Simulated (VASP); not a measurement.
# Sn (I4_1/amd) in VASP: a series of runs

Runs on Sn. Level: r2SCAN. Tasks: single point.

All numbers are computed with VASP 6.6.1; they aren't measurements. Logs are shortened: lines on timing, memory, paths and dates and some standing lists are left out, and cuts for length are marked.

## 1. The cell of the first run

Symmetry: I4_1/amd, No. 141, tetragonal system. The conventional cell has a = 4.590 Å, b = 4.590 Å, c = 7.465 Å, α = 90.00°, β = 90.00°, γ = 90.00°. Sn (site symmetry -4m2) has 4 Sn at 2.96 Å within 3.9 Å.

## 2. Single point, r2SCAN (strain +0.1500 x Voigt [0, 0, 1, 0, 0, 0])

Input file POSCAR:

```
Sn
1.0
    0.0000000000      3.2456000000      3.7324400000
    3.2456000000      0.0000000000      3.7324400000
    3.2456000000      3.2456000000      0.0000000000
Sn
2
Direct
    0.5000000000      0.5000000000      0.5000000000
    0.7500000000      0.7500000000      0.7500000000
```

Input file INCAR.step1:

```
SYSTEM = Sn
ALGO = Normal
EDIFF = 1E-4
ENCUT = 520
GGA = PE
ISMEAR = 0
LASPH = .TRUE.
LCHARG = .FALSE.
LREAL = .FALSE.
LWAVE = .TRUE.
NBANDS = 21
NELM = 60
PREC = Accurate
SIGMA = 0.15
```

Input file INCAR.step2:

```
SYSTEM = Sn
ALGO = Normal
EDIFF = 1E-6
ENCUT = 520
ISIF = 2
ISMEAR = 0
ISTART = 1
LASPH = .TRUE.
LCHARG = .FALSE.
LMIXTAU = .TRUE.
LREAL = .FALSE.
LWAVE = .FALSE.
METAGGA = R2SCAN
NBANDS = 21
NELM = 60
PREC = Accurate
SIGMA = 0.15
```

Input file KPOINTS:

```
k-points
0
G
  12 12 12
  0 0 0
```

Potentials or basis: VASP PAW PBE potentials, release 64 (Sn_d).

Run with:

```bash
> cat potpaw_PBE.64/Sn_d/POTCAR > POTCAR
> cp INCAR.step1 INCAR
> mpirun -np 1 vasp_std > vasp.out
> cp INCAR.step2 INCAR
> mpirun -np 1 vasp_std > vasp.out
```

OUTCAR:

```text
SYSTEM = Sn
   EDIFF = 1E-6
   ENCUT = 520
   ISIF = 2
   ISMEAR = 0
   ISTART = 1
   LASPH = .TRUE.
   LREAL = .FALSE.
   METAGGA = R2SCAN
   NELM = 60
   PREC = Accurate

 ion  position               nearest neighbor table
   1  0.500  0.500  0.500-   2 2.96   2 2.96   2 2.96   2 2.96
   2  0.750  0.750  0.750-   1 2.96   1 2.96   1 2.96   1 2.96

  LATTYP: Found a body centered tetragonal cell.
 ALAT       =     4.5899715380
 C/A-ratio  =     1.6263455967

  Lattice vectors:

 A1 = (  -3.2456000000,   0.0000000000,   3.7324400000)
 A2 = (   3.2456000000,   0.0000000000,   3.7324400000)
 A3 = (   0.0000000000,   3.2456000000,  -3.7324400000)

Analysis of symmetry for initial positions (statically):
=====================================================================
 Subroutine PRICEL returns:
 Original cell was already a primitive cell.

 Routine SETGRP: Setting up the symmetry group for a
 body centered tetragonal supercell.

 Subroutine GETGRP returns: Found 16 space group operations
 (whereof  8 operations were pure point group operations)
 out of a pool of 16 trial point group operations.

The static configuration has the point symmetry D_2d.
 The point group associated with its full space group is D_4h.

Analysis of symmetry for dynamics (positions and initial velocities):
=====================================================================
 Subroutine PRICEL returns:
 Original cell was already a primitive cell.

 Routine SETGRP: Setting up the symmetry group for a
 body centered tetragonal supercell.

 Subroutine GETGRP returns: Found 16 space group operations
 (whereof  8 operations were pure point group operations)
 out of a pool of 16 trial point group operations.

The dynamic configuration has the point symmetry D_2d.
 The point group associated with its full space group is D_4h.

 Subroutine INISYM returns: Found 16 space group operations
 (whereof  8 operations are pure point group operations),
 and found     1 'primitive' translations

----------------------------------------------------------------------------------------

                                     Primitive cell

  volume of cell :      78.6344

  direct lattice vectors                    reciprocal lattice vectors
     0.000000000  3.245600000  3.732440000    -0.154054720  0.154054720  0.133960626
     3.245600000  0.000000000  3.732440000     0.154054720 -0.154054720  0.133960626
     3.245600000  3.245600000  0.000000000     0.154054720  0.154054720 -0.133960626

  length of vectors
     4.946213472  4.946213472  4.589971538     0.255756062  0.255756062  0.255756062

  position of ions in fractional coordinates (direct lattice)
     0.500000000  0.500000000  0.500000000
     0.750000000  0.750000000  0.750000000

  ion indices of the primitive-cell ions
   primitive index   ion index
                 1           1
                 2           2

----------------------------------------------------------------------------------------

 KPOINTS: k-points

Automatic generation of k-mesh.
 Grid dimensions read from file:
 generate k-points for:   12   12   12

 Generating k-lattice:

  Cartesian coordinates                     Fractional coordinates (reciprocal lattice)
    -0.012837893  0.012837893  0.011163386     0.083333333  0.000000000  0.000000000
     0.012837893 -0.012837893  0.011163386     0.000000000  0.083333333  0.000000000
     0.012837893  0.012837893 -0.011163386    -0.000000000 -0.000000000  0.083333333

  Length of vectors
     0.021313005  0.021313005  0.021313005

  Shift w.r.t. Gamma in fractional coordinates (k-lattice)
     0.000000000  0.000000000  0.000000000

 Subroutine IBZKPT returns following result:
 ===========================================

 Found    163 irreducible k-points:

 Following reciprocal coordinates:
            Coordinates               Weight
  0.000000  0.000000  0.000000      1.000000
  0.083333  0.000000  0.000000      8.000000
  0.166667  0.000000  0.000000      8.000000
  0.250000  0.000000  0.000000      8.000000
  0.333333  0.000000  0.000000      8.000000
  0.416667 -0.000000  0.000000      8.000000
[... 16 lines left out ...]
  0.500000  0.166667  0.000000      8.000000
 -0.416667  0.166667  0.000000      8.000000
 [... further k-points ...]
   k-points           NKPTS =    163   k-points in BZ     NKDIM =    163   number of bands    NBANDS=     21
   number of dos      NEDOS =    301   number of ions     NIONS =      2
   total plane-waves  NPLWV =  57600
   dimension x,y,z NGX =    40 NGY =   40 NGZ =   36
   dimension x,y,z NGXF=    80 NGYF=   80 NGZF=   72
   ions per type =               2
   NGX,Y,Z   is equivalent  to a cutoff of  13.44, 13.44, 13.04 a.u.
   NGXF,Y,Z  is equivalent  to a cutoff of  26.89, 26.89, 26.08 a.u.
 SYSTEM =  Sn
   PREC   = accura    normal or accurate (medium, high low for compatibility)
   ISTART =      1    job   : 0-new  1-cont  2-samecut
   ICHARG =      0    charge: 1-file 2-atom 10-const
   ISPIN  =      1    spin polarized calculation?
   LNONCOLLINEAR =      F non collinear calculations
   LSORBIT =      F    spin-orbit coupling
   LASPH  =      T    aspherical Exc in radial PAW
   ENCUT  =  520.0 eV  38.22 Ry    6.18 a.u.   9.20  9.20  8.53*2*pi/ulx,y,z
   NELM   =     60;   NELMIN=  2; NELMDL=  0     # of ELM steps
   EDIFF  = 0.1E-05   stopping-criterion for ELM
   LREAL  =      F    real-space projection
   EDIFFG = 0.1E-04   stopping-criterion for IOM
   NSW    =      0    number of steps for IOM
   IBRION =     -1    ionic relax: 0-MD 1-quasi-New 2-CG
   NFREE  =      0    steps in history (QN), initial steepest desc. (CG)
   ISIF   =      2    stress and relaxation
   ISYM   =      2    0-nonsym 1-usesym 2-fastsym
   POTIM  = 0.5000    time-step for ionic-motion
   TEBEG  =    0.0;   TEEND  =   0.0 temperature during run
   PSTRESS=    0.0 pullay stress
   NELECT =      28.0000    total number of electrons
   NUPDOWN=      -1.0000    fix difference up-down
   EMIN   =  10.00;   EMAX   =-10.00  energy-range for DOS
   EFERMI =   0.00;   METHOD = LEGACY
   ISMEAR =     0;   SIGMA  =   0.15  broadening in eV -4-tet -1-fermi 0-gaus
   EFERMI_NEDOS =   21; number of points for ismear=-14 and -15
   IALGO  =     38    algorithm
   IMIX   =      4    mixing-type and parameters
     AMIX     =   0.40;   BMIX     =  1.00
     AMIX_MAG =   1.60;   BMIX_MAG =  1.00
  volume/ion in A,a.u.               =      39.32       265.33
  Fermi-wavevector in a.u.,A,eV,Ry     =   1.160352  2.192748 18.319125  1.346418
  Thomas-Fermi vector in A             =   2.296936
   LORBIT       =      0    0 simple, 1 ext, 2 COOP (PROOUT), +10 PAW based schemes
   METAGGA = R2SCAN    functional components
   LHFCALC =     F    Hartree Fock is set to
   AEXX    =    0.0000 exact exchange contribution
   IVDW    =     0    specifies the selected vdW correction
   LEPSILON=     F    determine dielectric tensor
   LRPA    =     F    only Hartree local field effects (RPA)
 non-spin polarized calculation
 Gauss-broadening in eV      SIGMA  =   0.15
  energy-cutoff  :      520.00
  volume of cell :       78.63
 maximum number of plane-waves:      2140
 NGX is ok and might be reduce to    40

 number of electron      28.0000008 magnetization

 Free energy of the ion-electron system (eV)
  ---------------------------------------------------
  ext. energy  EPLUGINS =         0.00000000
  ---------------------------------------------------
  free energy    TOTEN  =       -49.28943558 eV

  energy without entropy =      -49.28740082  energy(sigma->0) =      -49.28841820

 E-fermi :   4.2483     XC(G=0):  -8.9600

 val. band max:        4.2157322947   @ k =   0.0833   0.0833   0.0000
 cond. band min:       4.2792753355   @ k =   0.2500   0.0000   0.0000
 fundamental gap:      0.0635430408
 Fermi energy:         4.2482634281

 k-point     1 :       0.0000    0.0000    0.0000
  band No.  band energies     occupation
      1     -17.9896      2.00000
      2     -17.9896      2.00000
      3     -17.9616      2.00000
      4     -17.9331      2.00000
      5     -17.9320      2.00000
      6     -17.7637      2.00000
[... 13 lines left out ...]
     20      10.9394      0.00000
     21      11.6515      0.00000

 k-point     2 :       0.0833    0.0000    0.0000
  band No.  band energies     occupation
      1     -17.9935      2.00000
      2     -17.9886      2.00000
      3     -17.9664      2.00000
      4     -17.9287      2.00000
      5     -17.9247      2.00000
      6     -17.7653      2.00000
[... 13 lines left out ...]
     20      10.7198      0.00000
     21      12.1351      0.00000

 k-point     3 :       0.1667    0.0000    0.0000
  band No.  band energies     occupation
      1     -18.0021      2.00000
      2     -17.9865      2.00000
      3     -17.9735      2.00000
      4     -17.9192      2.00000
      5     -17.9104      2.00000
      6     -17.7693      2.00000
[... 13 lines left out ...]
     20      10.8046      0.00000
     21      11.9183      0.00000

 k-point     4 :       0.2500    0.0000    0.0000
  band No.  band energies     occupation
      1     -18.0108      2.00000
      2     -17.9852      2.00000
      3     -17.9767      2.00000
      4     -17.9095      2.00000
      5     -17.8957      2.00000
      6     -17.7739      2.00000
[... 13 lines left out ...]
     20      11.3853      0.00000
     21      11.6129      0.00000

 k-point     5 :       0.3333    0.0000    0.0000
  band No.  band energies     occupation
      1     -18.0175      2.00000
      2     -17.9862      2.00000
      3     -17.9750      2.00000
      4     -17.9024      2.00000
      5     -17.8839      2.00000
      6     -17.7776      2.00000
[... 13 lines left out ...]
     20      11.7157      0.00000
     21      12.0498      0.00000

 k-point     6 :       0.4167   -0.0000    0.0000
  band No.  band energies     occupation
      1     -18.0217      2.00000
      2     -17.9871      2.00000
      3     -17.9727      2.00000
      4     -17.8985      2.00000
      5     -17.8765      2.00000
      6     -17.7797      2.00000
[... 13 lines left out ...]
     20      12.2108      0.00000
     21      13.0021      0.00000

 k-point     7 :       0.5000    0.0000    0.0000
  band No.  band energies     occupation
      1     -18.0231      2.00000
      2     -17.9873      2.00000
      3     -17.9718      2.00000
      4     -17.8973      2.00000
      5     -17.8741      2.00000
      6     -17.7810      2.00000
[... 13 lines left out ...]
     20      12.1081      0.00000
     21      12.6929      0.00000
[... 291 lines left out ...]
      1     -18.0112      2.00000
      2     -18.0097      2.00000
      3     -17.9870      2.00000
      4     -17.9120      2.00000
      5     -17.8629      2.00000
      6     -17.8240      2.00000
[... 13 lines left out ...]
     20      11.2352      0.00000
     21      13.1027      0.00000

 k-point    21 :       0.3333    0.1667    0.0000
  band No.  band energies     occupation
      1     -18.0186      2.00000
      2     -18.0142      2.00000
      3     -17.9818      2.00000
      4     -17.9028      2.00000
      5     -17.8491      2.00000
      6     -17.8336      2.00000
[... 13 lines left out ...]
     20      11.8453      0.00000
     21      12.8460      0.00000

 k-point    22 :       0.4167    0.1667    0.0000
  band No.  band energies     occupation
      1     -18.0245      2.00000
      2     -18.0165      2.00000
      3     -17.9725      2.00000
      4     -17.8939      2.00000
      5     -17.8462      2.00000
      6     -17.8309      2.00000
[... 13 lines left out ...]
     20      11.9551      0.00000
     21      12.9783      0.00000

 k-point    23 :       0.5000    0.1667    0.0000
  band No.  band energies     occupation
      1     -18.0282      2.00000
      2     -18.0156      2.00000
      3     -17.9624      2.00000
      4     -17.8862      2.00000
      5     -17.8473      2.00000
      6     -17.8242      2.00000
[... 13 lines left out ...]
     20      12.2336      0.00000
     21      12.8516      0.00000

 k-point    24 :      -0.4167    0.1667    0.0000
  band No.  band energies     occupation
      1     -18.0293      2.00000
      2     -18.0112      2.00000
      3     -17.9552      2.00000
      4     -17.8807      2.00000
      5     -17.8517      2.00000
      6     -17.8149      2.00000
[... 13 lines left out ...]
     20      12.1090      0.00000
     21      12.3632      0.00000

 [... further k-points ...]
[... 5 lines left out ...]
  --------------------------------------------------------------------------------------
  -------------------------------------------------------------------------------------
  Total       -0.8597331     -0.8597331     -3.3927081      0.0000000      0.0000000      0.0000000
  in kB      -17.5170680    -17.5170680    -69.1264503      0.0000000      0.0000000      0.0000000
  external PRESSURE =     -34.7201954 kB  Pullay stress =       0.0000000 kB

 VOLUME and BASIS-vectors are now :
 -----------------------------------------------------------------------------
  energy-cutoff  :      520.00
  volume of cell :       78.63
      direct lattice vectors                 reciprocal lattice vectors
     0.000000000  3.245600000  3.732440000    -0.154054720  0.154054720  0.133960626
     3.245600000  0.000000000  3.732440000     0.154054720 -0.154054720  0.133960626
     3.245600000  3.245600000  0.000000000     0.154054720  0.154054720 -0.133960626

 POSITION                                       TOTAL-FORCE (eV/Angst)
 -----------------------------------------------------------------------------------
      3.24560      3.24560      3.73244         0.000000      0.000000     -0.000000
      4.86840      4.86840      5.59866        -0.000000     -0.000000      0.000000
 -----------------------------------------------------------------------------------
    total drift:                               -0.000000     -0.000000      0.000000

  FREE ENERGIE OF THE ION-ELECTRON SYSTEM (eV)
  ---------------------------------------------------
  free  energy   TOTEN  =       -49.2894355789 eV

  energy  without entropy=      -49.2874008234  energy(sigma->0) =      -49.28841820
```

Wall time 25 min (1 thread of Intel Xeon 8481C, shared host); peak memory 0.38 GiB.

Results:

```yaml
Free_energy: -49.2894 eV
Pressure: -3.5 GPa
Band_gap_on_the_k_mesh: zero (bands 14 and 15 overlap by 0.67 eV)
```

Caveat: the cell differs from its parent crystal (strain +0.1500 x Voigt [0, 0, 1, 0, 0, 0]); the stress differs along the axes, from -7 to -2 GPa; the PAW data sets were made with another functional, which shifts forces and pressure a little; spin-orbit coupling is left out, which moves the levels of the heavy elements.

## 3. Single point, r2SCAN (strain -0.1500 x Voigt [0, 0, 1, 0, 0, 0])

Input file POSCAR:

```
Sn
1.0
    0.0000000000      3.2456000000      2.7587600000
    3.2456000000      0.0000000000      2.7587600000
    3.2456000000      3.2456000000      0.0000000000
Sn
2
Direct
    0.5000000000      0.5000000000      0.5000000000
    0.7500000000      0.7500000000      0.7500000000
```

Input file INCAR.step1:

```
PREC = Accurate ; ENCUT = 520
ISMEAR = 0 ; SIGMA = 0.15
LREAL = False ; LASPH = True
NELM = 100 ; NBANDS = 21
GGA = PE ; ALGO = Normal
EDIFF = 1E-4 ; LWAVE = True
LCHARG = False
```

Input file INCAR.step2:

```
PREC = Accurate ; ENCUT = 520
EDIFF = 1E-6 ; ISMEAR = 0
SIGMA = 0.15 ; LREAL = False
LASPH = True ; NELM = 100
ALGO = Normal ; ISIF = 2
LWAVE = False ; LCHARG = True
METAGGA = R2SCAN ; LMIXTAU = True
LELF = True ; LVHAR = True
NBANDS = 21 ; ISTART = 1
```

Input file KPOINTS:

```
regular mesh
0
Gamma
  12 12 12
```

Potentials or basis: VASP PAW PBE potentials, release 64 (Sn_d).

Run with:

```bash
> cat potpaw_PBE.64/Sn_d/POTCAR > POTCAR
> cp INCAR.step1 INCAR
> mpirun -np 1 vasp_std > vasp.out
> cp INCAR.step2 INCAR
> mpirun -np 1 vasp_std > vasp.out
```

Wall time 18 min (1 thread of Oxide Virtual Turin-like, shared host); peak memory 0.26 GiB.

Results (log left out):

| Quantity | Value |
| --- | --- |
| Free energy | -48.9811 eV |
| Pressure | 12.6 GPa |
| Band gap on the k mesh | zero (bands 14 and 15 overlap by 1.13 eV) |

Stress tensor (GPa, compression positive):
```
11.78  0.00  0.00
 0.00 11.78  0.00
 0.00  0.00 14.18
```

Levels at points of the mesh, in eV from the Fermi level:
```tsv
k point	band 12	band 13	band 14	band 15	band 16	band 17
(0.00, 0.00, 0.00)	-0.31	-0.31	0.78	0.78	1.89	2.65
(0.50, 0.00, 0.00)	-7.28	-2.09	-0.89	0.18	2.99	4.39
(0.50, 0.50, 0.00)	-7.89	-3.86	-3.86	0.00	0.00	9.28
(0.50, 0.00, 0.50)	-8.68	-2.76	-2.76	1.26	1.26	8.12
```

Caveat: the cell differs from its parent crystal (strain -0.1500 x Voigt [0, 0, 1, 0, 0, 0]); the cell stands under pressure; the PAW data sets were made with another functional, which shifts forces and pressure a little; spin-orbit coupling is left out, which moves the levels of the heavy elements.

The gap in the log of VASP goes by the Fermi energy; the results here count the filled bands.